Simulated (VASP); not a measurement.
The system is Si3Br.

```
Si Br
1.0
     2.52497   -2.91374    0.00000
     2.52497    2.91374    0.00000
     0.00000    0.00000    6.12025
Si Br
3 1
Direct
  0.00000 0.00000 0.17912
  0.00000 0.00000 0.82088
  0.50000 0.50000 0.50000
  0.00000 0.00000 0.50000
```

The cell was generated, and may not be a known phase.

- Program: VASP 6.6.1
- Task: relaxation of cell and atoms
- Functional: PBE
- Potentials or basis: VASP PAW PBE potentials, release 64 (Si, Br)
- Cutoff: 500 eV
- k mesh: 5 × 5 × 3
- Occupations: gaussian, width 0.2 eV
- Spin: no spin polarisation

At the start: pressure 23.9 GPa; volume 22.51 Å³/atom.

How do energy, volume and symmetry change on relaxing?

Over 12 steps the energy falls by 1223.4 meV/atom and the volume is 30.38 Å³/atom (+34.9 %); space group Cmmm (No. 65, to 0.1 Å) before, P4/mmm (No. 123, to 0.1 Å).

Step by step:
| step | energy change (eV) | largest force (eV/Å) | pressure (GPa) | volume (Å³) |
| --- | --- | --- | --- | --- |
| 1 | 0.0000 | 7.1907 | 23.93 | 90.05 |
| 2 | -4.3936 | 1.4664 | -0.99 | 136.47 |
| 3 | -4.3928 | 1.4702 | -0.99 | 136.60 |
| 4 | -4.6362 | 0.7298 | -2.36 | 133.64 |
| 5 | -4.6380 | 0.8245 | -2.42 | 133.39 |
| 6 | -4.8263 | 0.7204 | -0.93 | 122.35 |
| 7 | -4.8415 | 0.6882 | -0.22 | 119.21 |
| 8 | -4.8834 | 0.1029 | 0.59 | 118.07 |
| 9 | -4.8848 | 0.0374 | 0.44 | 118.23 |
| 10 | -4.8895 | 0.0881 | 0.17 | 119.63 |
| 11 | -4.8907 | 0.1301 | -0.05 | 120.82 |
| 12 | -4.8938 | 0.0669 | -0.02 | 121.51 |

Final structure:
```
CELL_PARAMETERS angstrom
2.57660 -2.56351 0.00000
2.57660 2.56351 0.00000
0.00000 0.00000 9.19783
ATOMIC_POSITIONS crystal
Si 0.00000 0.00000 0.12359
Si 0.00000 0.00000 0.87641
Si 0.50000 0.50000 0.50000
Br 0.00000 0.00000 0.50000
```

Caveat: the volume moved by over 15 % at a fixed basis, so the end points are rough; an odd number of electrons without spin polarisation forces a metal; a magnetic or distorted state may lie lower; the relaxation stopped at a loose force limit of 0.08 eV/Å, so its end isn't a converged minimum.

The PBE cell relaxation behind this (4 atoms in its input) needed 2.9 min of wall time on one MPI rank of Intel Xeon 8481C. The command was `mpirun -np 1 vasp_std > vasp.out`. The host was shared with other jobs.
